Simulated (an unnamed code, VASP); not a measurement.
## One calculation of HfN, two programs

```xyz
6
Lattice="3.1594 0.0000 0.0000 0.0000 3.1594 0.0000 0.0000 0.0000 20.4681" Properties=species:S:1:pos:R:3 pbc="T T T"
Hf    0.7899    0.7899    8.1217
Hf    2.3696    2.3696   10.2340
Hf    0.7899    0.7899   12.3464
N     2.3696    2.3696    7.9222
N     0.7899    0.7899   10.2341
N     2.3696    2.3696   12.5459
```

Alike in both runs: functional LDA; k mesh 13 × 13 × 1; occupations fermi-dirac, width 0.08 eV; no spin polarisation.

The unnamed code relaxed the structure, and its values are those at the end. VASP's run is a single point on that final structure, the one shown.

|  | VASP | unnamed code |
| --- | --- | --- |
| version | VASP 6.6.1 | unnamed code |
| potentials or method | VASP PAW LDA potentials, release 64 (Hf_pv, N), cutoff 520 eV | all-electron LAPW, scalar-relativistic |

The unnamed code gave:

| Item | Value |
| --- | --- |
| rms of the force components (eV/Å) | 0.002 |

Problem. What did VASP give for the same quantities?

Solution. rms of the force components (eV/Å): 0.018.

LDA's correlation is that of Perdew and Zunger in VASP and of Perdew and Wang (1992) in the unnamed code. The unnamed code ran all-electron here, and VASP with PAW potentials. The unnamed code's warnings: vacuum below fermi.

Neither program's run includes spin-orbit coupling.

Run times:

|  | unnamed code | VASP |
| --- | --- | --- |
| wall time | 211 s | not given |
| run on | 2 threads | 1 core |
| processor | Intel Xeon 6975P-C (Granite Rapids) | Intel Xeon Platinum 8488C (Sapphire Rapids) |
| launch command | `dft run input.yaml --threads 2 --pin off --max-ram 4096MiB --backend cpu --events-out ev --progress --plain --runs-dir out` | `mpirun -np 1 vasp_std > vasp.out` |

Each time is that of a single run on a shared host, so it is rough. The unnamed code's time covers its whole relaxation, of 2 steps. The unnamed code was a development build. These times show the scale of the cost.
